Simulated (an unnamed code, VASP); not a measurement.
# One calculation of Ba4Sb2N, two programs

The input INCAR:

```
SYSTEM = Ba4Sb2N
  PREC = Accurate
  ENCUT = 600
  EDIFF = 1E-7
  ISMEAR = 0
  SIGMA = 0.1184
  LREAL = .False.
  LASPH = .True.
  NELM = 60
  ALGO = Normal
  ISIF = 3
  LWAVE = .False.
  LCHARG = .False.
  GGA = PE
  IBRION = 2
  NSW = 60
  EDIFFG = -0.01
```

KPOINTS

```
Automatic mesh
0
Gamma
  4 4 4
  0 0 0
```

The input POSCAR:

```
Ba4Sb2N
1.0
    0.0000000000      5.1531250000      0.0000000000
    5.1531250000      0.0000000000      0.0000000000
    2.5765620000      2.5765620000     -9.0381130000
Ba N Sb
4 1 2
Direct
    0.3275100000      0.3275100000      0.3449800000
    0.6724900000      0.6724900000      0.6550200000
    0.5000000000      0.0000000000      0.0000000000
    0.0000000000      0.5000000000      0.0000000000
    0.5000000000      0.5000000000      0.0000000000
    0.1368000000      0.1368000000      0.7264000000
    0.8632000000      0.8632000000      0.2736000000
```

Input for the unnamed code:

```yaml
crystal:
  lattice:
    - [0.0, 5.153125, 0.0]
    - [5.153125, 0.0, 0.0]
    - [2.576562, 2.576562, -9.038113]
  atoms:
    - { symbol: Ba, position: [0.32751, 0.32751, 0.34498] }
    - { symbol: Ba, position: [0.67249, 0.67249, 0.65502] }
    - { symbol: "N", position: [0.5, 0.5, 0.0] }
    - { symbol: Sb, position: [0.1368, 0.1368, 0.7264] }
    - { symbol: Sb, position: [0.8632, 0.8632, 0.2736] }
    - { symbol: Ba, position: [0.5, 0.0, 0.0] }
    - { symbol: Ba, position: [0.0, 0.5, 0.0] }
  symmetry: { tolerance: 0.0003 }
kpoints:
  mp_grid: { grid: [4, 4, 4], shift: [0, 0, 0] }
magnetization:
  spin_polarized: false
scf:
  occupations: { method: gaussian, width: 0.1184 }
  lower_state_search: "off"
hamiltonian:
  pseudopotentials: { kind: paw }
  xc: pbe
basis:
  ecutwfc: 420
  xc_grid: 4
output:
  forces: true
  stress: true
  eigenvalues: true
relax:
  max_steps: 40
  cell: {}
```

Alike in both runs: task relaxation of cell and atoms; functional PBE; k mesh 4 × 4 × 4; occupations gaussian, width 0.1184 eV; no spin polarisation.

```csv
,VASP,unnamed code
version,VASP 6.6.1,unnamed code
potentials or method,"VASP PAW PBE potentials, release 64 (Ba_sv, N, Sb)",PAW plane waves
plane-wave cutoff (eV),600,420
valence electrons in the cell,55,75
```

```tsv
	VASP	unnamed code	unnamed code less VASP
gap on the k mesh at the Fermi level, each at its own relaxed structure (eV)	none	none	-
relaxed volume (Å³/atom)	37.65	36.97	-0.680
```

A gap of «none» marks a metal or a gap that the smearing closes. VASP's potentials hold 55 valence electrons a cell and the unnamed code's 75, so a difference there can come from the potentials and not from the codes.

Neither program's run includes spin-orbit coupling.

Cost of the runs:

|  | unnamed code | VASP |
| --- | --- | --- |
| wall time | 83 s | not given |
| run on | 1 thread | 1 core |
| processor | Arm Neoverse V2 | Intel Xeon 6975P-C (Granite Rapids) |
| launch command | `dft run input.yaml --threads 1 --pin off --max-ram 2560MiB --backend cpu --events-out ev --progress --plain --runs-dir out` | `mpirun -np 1 vasp_std > vasp.out` |

Each run was timed once on a host shared with other jobs, which can slow it. The unnamed code's time covers its whole relaxation, of 7 steps. The unnamed code was a development build. These times show the scale of the cost.
